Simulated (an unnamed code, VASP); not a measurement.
# One calculation of ZnS, two programs

```xyz
4
Lattice="3.8069 0.0000 0.0000 -1.9034 3.2968 0.0000 0.0000 0.0000 6.2476" Properties=species:S:1:pos:R:3 pbc="T T T"
Zn    0.0000    2.1979    0.0337
Zn    1.9034    1.0989    3.1575
S     0.0000    2.1979    2.3716
S     1.9034    1.0989    5.4954
```

Alike in both runs: task single point; functional PBE0; k mesh 4 × 4 × 2; occupations gaussian, width 0.05 eV; no spin polarisation.

|  | VASP | unnamed code |
| --- | --- | --- |
| version | VASP 6.6.1 | unnamed code |
| potentials or method | VASP PAW PBE potentials, release 64 (Zn, S) | scalar-relativistic, plane waves, PAW |
| plane-wave cutoff (eV) | 520 | 420 |
| valence electrons in the cell | 36 | 36 |

VASP gave:

- gap on the k mesh at the Fermi level (eV): 4.17
- least direct gap on the mesh (eV): 4.17
- pressure (GPa): 1.3
- traceless stress, the component that is largest in VASP (GPa): -0.31
- rms of the force components (eV/Å): 0.003

**Question.** What did the unnamed code give for the same quantities?

**Answer.** gap on the k mesh at the Fermi level (eV): 4.14; least direct gap on the mesh (eV): 4.14; pressure (GPa): 1.4; traceless stress, the component that is largest in VASP (GPa): -0.32; rms of the force components (eV/Å): 0.003.

Atom by atom the forces differ by 0.001 eV/Å (rms over components). The unnamed code's warnings: stress exchange threshold loose, stress scf threshold loose.

The k mesh is coarse, so the values compare programs but aren't converged.

Run times:

|  | VASP | unnamed code |
| --- | --- | --- |
| wall time | not given | 9.9 s |
| run on | 1 core | 4 threads |
| processor | AMD EPYC 7R43 (Zen 3) | Arm Neoverse V1 |
| launch command | `mpirun -np 1 vasp_std > vasp.out` | `dft run input.yaml --threads 4 --pin off --max-ram 8192MiB --backend cpu --events-out ev --progress --plain --runs-dir out` |

Each run was timed once on a host shared with other jobs, which can slow it. A run may also have computed things that aren't shown. The unnamed code was a development build.
